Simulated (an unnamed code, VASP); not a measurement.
# Al2Cd3P4: VASP beside the unnamed code

```
Al Cd P
1.0
     2.52753    1.45927   10.52358
    -2.52753    1.45927   10.52358
     0.00000   -2.91854   10.52358
Al Cd P
2 3 4
Direct
  0.57771 0.57771 0.57771
  0.42229 0.42229 0.42229
  0.08741 0.08741 0.08741
  0.91259 0.91259 0.91259
  0.00000 0.00000 0.00000
  0.00000 0.00000 0.50000
  0.50000 0.00000 0.00000
  0.00000 0.50000 0.00000
  0.50000 0.50000 0.50000
```

Alike in both runs: functional PBE; k mesh 3 × 3 × 3; occupations gaussian, width 0.1 eV; no spin polarisation.

The unnamed code relaxed the structure, and its values are those at the end. VASP's run is a single point on that final structure, the one shown.

```csv
,VASP,unnamed code
version,VASP 6.6.1,unnamed code
potentials or method,"VASP PAW PBE potentials, release 64 (Al, Cd, P)","scalar-relativistic, plane waves, PAW"
plane-wave cutoff (eV),520,420
valence electrons in the cell,62,86
```

|  | VASP | unnamed code | unnamed code less VASP |
| --- | --- | --- | --- |
| gap on the k mesh at the Fermi level (eV) | none | none | - |
| pressure (GPa) | 0.1 | 0.0 | -0.04 |

A gap of «none» marks a metal or a gap that the smearing closes. With one functional, cell and mesh, what is left measures potentials, basis and numerics. VASP's potentials hold 62 valence electrons a cell and the unnamed code's 86, so a difference there can come from the potentials and not from the codes.

The k mesh is coarse, so the values compare programs but aren't converged.

Time and hardware:

- unnamed code: 97 s of wall time on 1 thread of an Intel Xeon Platinum 8488C (Sapphire Rapids), started by `dft run input.yaml --threads 1 --pin off --max-ram 2560MiB --backend cpu --events-out ev --progress --plain --runs-dir out`.

Each run was timed once on a shared host, so it is rough. The unnamed code's time covers its whole relaxation, of 30 steps. The unnamed code was a development build. These times show the scale of the cost.
